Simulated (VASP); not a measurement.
A run of VASP 6.6.1:

INCAR

```
PREC = Accurate
ENCUT = 500
EDIFF = 1E-6
ISMEAR = -1
SIGMA = 0.1
LREAL = F
LASPH = T
NELM = 120
ALGO = Normal
ISIF = 2
LWAVE = F
LCHARG = F
GGA = PE
NBANDS = 13
GGA_COMPAT = F
```

Contents of KPOINTS:

```
Automatic mesh
0
Gamma
  12 12 12
```

POSCAR

```
Mo
1.0
   -1.5734150000      1.5734150000      1.5734150000
    1.5734150000     -1.5734150000      1.5734150000
    1.5734150000      1.5734150000     -1.5734150000
Mo
1
Direct
    0.0000000000      0.0000000000      0.0000000000
```

Potentials or basis: VASP PAW PBE potentials, release 64 (Mo_sv).

Launch:

```console
$ cat potpaw_PBE.64/Mo_sv/POTCAR > POTCAR
$ mpirun -np 1 vasp_std > vasp.out
```

Hardware: 1 thread of Intel Xeon 8481C, on a shared host.

Q: Estimate the wall time of this run.

A: Wall time 14 s on 1 thread of Intel Xeon 8481C, on a shared host, peak memory 0.13 GiB. Counts: scf iterations 11, k points 72.
